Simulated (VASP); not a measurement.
**ZrS2: electric field gradients with PBEsol**

Crystal: ZrS2.

```xyz
3
Lattice="3.6300 -0.0544 -0.0544 -1.8622 3.1709 -0.0199 -0.0877 -0.0877 5.8500" Properties=species:S:1:pos:R:3 pbc="T T T"
Zr    0.0000    0.0000    0.0000
S    -0.0533    2.0739    1.4264
S     1.7334    0.9548    4.3492
```

This cell differs from its parent crystal: equal xy, yz and zx shear strains of -3 %.

```json
{
  "Program": "VASP 6.6.1",
  "Task": "electric field gradients",
  "Functional": "PBEsol",
  "Potentials or basis": "VASP PAW PBE potentials, release 64 (Zr_sv, S)",
  "Cutoff": "400 eV",
  "k mesh": "10 × 10 × 5",
  "Occupations": "fermi-dirac, width 0.01 eV",
  "Spin": "no spin polarisation",
  "Dipole correction": "no",
  "Further INCAR settings": "ALGO = Normal; EDIFF = 1e-08; NBANDS = 19"
}
```

```json
{
  "Pressure": "-0.2 GPa",
  "Largest force": "0.373 eV/Å",
  "Band gap on the k mesh": "0.61 eV (least direct gap 1.26 eV)",
  "Largest electric field gradient by atom": "Zr -35.5; S -12.8 V/Å²"
}
```

Forces on the atoms (eV/Å):
```
Zr   0.000  0.000  0.000
S    0.191  0.319 -0.034
S   -0.191 -0.319  0.034
```

Stress tensor (GPa, compression positive):
```
-1.13  1.06  1.46
 1.06  0.65  2.37
 1.46  2.37 -0.16
```

Levels at points of the mesh, in eV from the valence-band top:
| k point | band 8 | band 9 | band 10 | band 11 | band 12 | band 13 | band 14 | band 15 | band 16 | band 17 |
| --- | --- | --- | --- | --- | --- | --- | --- | --- | --- | --- |
| (0.00, 0.00, 0.00) | -3.05 | -2.79 | -0.25 | -0.18 | 0.00 | 1.26 | 1.57 | 2.12 | 4.69 | 4.84 |
| (0.50, 0.00, 0.00) | -2.85 | -2.83 | -2.72 | -1.95 | -1.47 | 0.93 | 3.27 | 3.67 | 5.71 | 5.87 |
| (0.00, 0.50, 0.00) | -2.77 | -2.73 | -2.48 | -2.08 | -1.35 | 0.81 | 3.10 | 3.67 | 5.58 | 5.96 |
| (0.50, 0.50, 0.00) | -2.79 | -2.77 | -2.45 | -2.14 | -1.22 | 0.87 | 3.14 | 3.57 | 5.65 | 5.81 |

Electric field gradients, principal values (V/Å²):
| atom | least | middle | greatest (by size) |
| --- | --- | --- | --- |
| 1 Zr | 9.115 | 26.361 | -35.476 |
| 2 S | 2.392 | 10.402 | -12.793 |
| 3 S | 2.392 | 10.402 | -12.793 |

It took 5.6 min on 1 thread of Oxide Virtual Turin-like Processor (shared host), peak memory 0.28 GiB.

Caveat: the cell differs from its parent crystal (equal xy, yz and zx shear strains of -3 %); semilocal functionals underestimate gaps, and a narrow one can read as zero; without QUAD_EFG the Cq values of the log hold for a quadrupole moment of 1 mb, not for the nuclei; the PAW data sets were made with another functional, which shifts forces and pressure a little. A k mesh can miss the band edges.
